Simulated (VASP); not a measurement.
# H18CO10 in VASP: notebook, part 2 of 2

VASP 6.6.1.

## (3) Single point, r2SCAN+D3(BJ)

Input file POSCAR:

```
H18CO10
1.0
    7.3304170000      0.0000000000      0.0000000000
    0.0000000000      7.3304170000      0.0000000000
    0.0000000000      0.0000000000      7.3304170000
O H C
10 18 1
Direct
    0.4311896581      0.7679508546      0.3096140370
    1.0737861161      0.6187642531      0.2481032116
    0.1120536526      0.3939885002      0.9056783536
    0.7988085807      0.7721388838      0.1038958630
    0.7846074787      1.0265036764      0.4706280693
    0.5514011004      0.3202819157      0.5817813639
    0.7846484040      0.5645654265      0.7581424085
   -0.0089899388      0.1511100937      0.1277417096
    0.1221895016      0.0989166101      0.6251758938
    0.1785437309     -0.0893264326      0.8685181211
    0.4014778423      0.8691865688      0.3905507695
    0.3091638579      0.7210503850      0.2837492055
    1.0243755574      0.5310884770      0.3241152584
    0.9798351172      0.6826214661      0.1779434922
    0.1921855196      0.4918001254      0.9006172500
    0.0010504177      0.4699186963      0.8648484800
    0.6841084211      0.8149741004      0.1323935596
    0.8553947204      0.9040959061      0.0763530915
    0.8501971989      1.0501994634      0.3603478492
    0.8203489651      0.9093889202      0.4895492303
    0.6402637121      0.2734905804      0.5030546011
    0.4846791117      0.4132097806      0.5127402711
    0.6961814041      0.4863434099      0.7054578205
    0.7366429495      0.6627044546      0.8295980979
    0.0106678788      0.2666560443      0.0733246144
    0.1007582515      0.0754936588      0.0988893265
   -0.0069436705      0.0506656033      0.6240709089
    0.3332279733      0.1219166659      0.7843892101
    0.2081600542      0.0343773076      0.7697106454
```

Input file INCAR.step1:

```
  PREC = Accurate
  ENCUT = 580
  ISMEAR = -1
  SIGMA = 0.05
  LREAL = False
  LASPH = True
  NELM = 120
  NBANDS = 61
  GGA = PE
  ALGO = Normal
  EDIFF = 1E-5
  LWAVE = True
  LCHARG = False
  GGA_COMPAT = False
```

Input file INCAR.step2:

```
  PREC = Accurate
  ENCUT = 580
  EDIFF = 1E-6
  ISMEAR = -1
  SIGMA = 0.05
  LREAL = False
  LASPH = True
  NELM = 120
  ALGO = Normal
  ISIF = 2
  LWAVE = False
  LCHARG = False
  METAGGA = R2SCAN
  LMIXTAU = True
  IVDW = 12
  VDW_S6 = 1.0
  VDW_S8 = 0.78981345
  VDW_A1 = 0.49484001
  VDW_A2 = 5.73083694
  NBANDS = 61
  ISTART = 1
  GGA_COMPAT = False
```

Input file KPOINTS:

```
Automatic mesh
0
Gamma
  1 1 1
```

Potentials or basis: VASP PAW PBE potentials, release 64 (O, H, C).

Run with:

```sh
$ cat potpaw_PBE.64/O/POTCAR potpaw_PBE.64/H/POTCAR potpaw_PBE.64/C/POTCAR > POTCAR
$ cp INCAR.step1 INCAR
$ mpirun -np 1 vasp_gam > vasp.out
$ cp INCAR.step2 INCAR
$ mpirun -np 1 vasp_gam > vasp.out
```

It took 2.5 min on 1 thread of Intel Xeon Platinum 8375C at 2.90GHz (Ice Lake), shared host; peak memory 0.53 GiB.

The run converged. Its results:

```
Free energy                : -157.6218 eV
Pressure                   : 1.2 GPa
Largest force              : 5.130 eV/Å
Dispersion energy per atom : -0.013 eV
```

Forces in eV/Å, atoms in the order of the input:
```
O   -0.340  0.485  0.418
O    2.016  1.753 -1.118
O   -3.134  0.481 -1.024
O    3.213  3.446 -2.027
O   -0.755  2.886 -0.147
O   -1.524  1.492  0.821
O    1.986  0.603  0.199
O    0.254 -3.060  1.154
O   -2.071 -0.941  0.124
O   -1.612 -2.441  1.544
H    0.443 -0.213 -0.216
H   -0.107 -0.344 -0.262
H   -1.126 -1.406  1.187
H   -0.253 -0.653  0.608
H    2.144  1.450  0.402
H    0.681 -1.545  0.241
H   -3.179  0.117  1.218
H   -0.656 -2.747  0.331
H    0.433  0.876 -0.995
H    0.416 -3.924  0.886
H    1.125 -0.932 -1.053
H    0.277 -0.484  0.214
H   -1.251 -0.662 -0.289
H   -0.395 -0.053  0.301
H    0.655  1.263 -0.861
H   -1.142  1.071  0.205
H    0.911  0.527 -0.520
H   -0.331 -0.450  0.000
C    3.319  3.403 -1.339
```

Stress tensor (GPa, compression positive):
```
 1.23  0.69 -0.41
 0.69  0.87 -0.44
-0.41 -0.44  1.36
```

Levels at points of the mesh, in eV from the Fermi level:
| k point | band 39 | band 40 | band 41 | band 42 | band 43 | band 44 |
| --- | --- | --- | --- | --- | --- | --- |
| (0.00, 0.00, 0.00) | -1.73 | -1.39 | -1.27 | 3.94 | 4.90 | 6.43 |

Caveat: the k points lie up to 0.86 Å⁻¹ apart, too coarse for converged energies, forces and pressures; the atoms stand as in a frame of molecular dynamics; the PAW data sets were made with another functional, which shifts forces and pressure a little.

## (4) Single point, r2SCAN+D3(BJ)

Input file POSCAR:

```
H18CO10
1.0
    7.3304170000      0.0000000000      0.0000000000
    0.0000000000      7.3304170000      0.0000000000
    0.0000000000      0.0000000000      7.3304170000
O H C
10 18 1
Direct
    0.4268788529      0.7810196882      0.3114829620
    1.0794747420      0.6098152397      0.2486215996
    0.1152185476      0.3889001130      0.9000852203
    0.8062433556      0.7771863456      0.1000761621
    0.7754401966      1.0197100656      0.4739020986
    0.5544432193      0.3240334076      0.5921081979
    0.7801466138      0.5586312484      0.7756038981
   -0.0012823281      0.1469902735      0.1287375602
    0.1257909339      0.0943875362      0.6319831464
    0.1655021808     -0.0818507324      0.8784493433
    0.4252554800      0.8825145964      0.3963621715
    0.2999010834      0.7618120497      0.2787835944
    0.9878701307      0.5469948026      0.3142795287
    0.9870106980      0.6665923644      0.1702904487
    0.2110248298      0.4651031449      0.8739748366
   -0.0101767744      0.4461410586      0.8807275220
    0.6874233758      0.7757812414      0.1225305464
    0.8659807484      0.9037139361      0.0617427358
    0.8321491124      1.0639640282      0.3664730124
    0.7590291248      0.8935644452      0.4723060093
    0.6434695325      0.2599852096      0.5188245089
    0.4881032007      0.4074529457      0.5088523613
    0.6742181243      0.4985528108      0.7308997565
    0.7403398743      0.6616267533      0.8372784250
    0.0523162598      0.2489353607      0.0710737193
    0.0773625839      0.0530665582      0.0590689452
   -0.0070664466      0.0601330047      0.6266355652
    0.3671960272      0.0915773277      0.7831205237
    0.2254169169      0.0310896365      0.7662319893
```

Input file INCAR.step1:

```
PREC = Accurate ; ENCUT = 580
ISMEAR = -1 ; SIGMA = 0.05
LREAL = False ; LASPH = True
NELM = 120 ; NBANDS = 61
GGA = PE ; ALGO = Normal
EDIFF = 1E-5 ; LWAVE = True
LCHARG = False ; GGA_COMPAT = False
```

Input file INCAR.step2:

```
PREC = Accurate ; ENCUT = 580
EDIFF = 1E-6 ; ISMEAR = -1
SIGMA = 0.05 ; LREAL = False
LASPH = True ; NELM = 120
ALGO = Normal ; ISIF = 2
LWAVE = False ; LCHARG = False
METAGGA = R2SCAN ; LMIXTAU = True
IVDW = 12 ; VDW_S6 = 1.0
VDW_S8 = 0.78981345 ; VDW_A1 = 0.49484001
VDW_A2 = 5.73083694 ; NBANDS = 61
ISTART = 1 ; GGA_COMPAT = False
```

Input file KPOINTS:

```
regular mesh
0
Gamma
  1 1 1
```

Run with:

```sh
$ cat potpaw_PBE.64/O/POTCAR potpaw_PBE.64/H/POTCAR potpaw_PBE.64/C/POTCAR > POTCAR
$ cp INCAR.step1 INCAR
$ mpirun -np 1 vasp_gam > vasp.out
$ cp INCAR.step2 INCAR
$ mpirun -np 1 vasp_gam > vasp.out
```

It took 2.4 min on 1 thread of Intel Xeon Platinum 8375C at 2.90GHz (Ice Lake), shared host; peak memory 0.53 GiB.

Results (log left out):

| Item | Value |
| --- | --- |
| Free energy | -157.4287 eV |
| Pressure | 0.0 GPa |
| Largest force | 7.678 eV/Å |
| Dispersion energy per atom | -0.013 eV |

Forces in eV/Å, atoms in the order of the input:
```
O    0.320  0.332  0.213
O    0.026  0.529 -0.539
O   -3.641 -1.537  0.370
O    6.882  2.504 -2.304
O   -0.161  2.018  1.644
O   -0.818  1.058 -0.569
O    1.495 -1.053 -0.712
O    0.463 -3.580 -0.108
O    0.116  0.475 -0.753
O    0.719  0.755 -0.674
H   -0.024 -0.131 -0.282
H   -0.151 -0.362  0.068
H   -0.092 -1.101  1.434
H    0.559  0.479 -0.481
H    1.565  2.076 -0.520
H    1.920 -0.171 -0.228
H   -5.459  0.720  1.161
H   -2.129 -2.536  1.031
H    0.734 -0.163 -1.327
H   -0.051 -1.754 -0.500
H   -0.083 -0.245  0.041
H    0.532 -0.823  0.552
H   -0.708 -0.970 -0.583
H   -0.339  1.791  1.379
H    0.449  2.085 -0.642
H   -1.202  1.015  1.334
H    1.003 -0.233  0.221
H   -1.138 -0.337 -0.776
C   -0.787 -0.842  1.549
```

Stress tensor (GPa, compression positive):
```
-0.93  0.36 -0.74
 0.36  0.45  0.30
-0.74  0.30  0.40
```

Levels at points of the mesh, in eV from the Fermi level:
```tsv
k point	band 38	band 39	band 40	band 41	band 42	band 43	band 44	band 45
(0.00, 0.00, 0.00)	-1.91	-1.67	-1.44	-1.23	3.73	4.11	6.30	6.44
```

Caveat: the k points lie up to 0.86 Å⁻¹ apart, too coarse for converged energies, forces and pressures; the atoms stand as in a frame of molecular dynamics; the PAW data sets were made with another functional, which shifts forces and pressure a little.

## (5) Overview

```csv
cell,pressure (GPa),largest force (eV/Å)
"as given, atomic positions A",-0.6,2.96
"as given, atomic positions B",1.2,5.13
"as given, atomic positions C",0.0,7.68
```

Alike in all rows: task single point; level r2SCAN+D3(BJ); potentials or basis VASP PAW PBE potentials, release 64 (O, H, C); no spin polarisation; k mesh 1 × 1 × 1; cutoff (eV) 580; smearing fermi-dirac 0.05 eV.

Caveats: all runs use coarse meshes; the atoms stand as in a frame of molecular dynamics; the PAW data sets were made with another functional, which shifts forces and pressure a little.

Absolute energies hang on the potentials; compare differences alone.
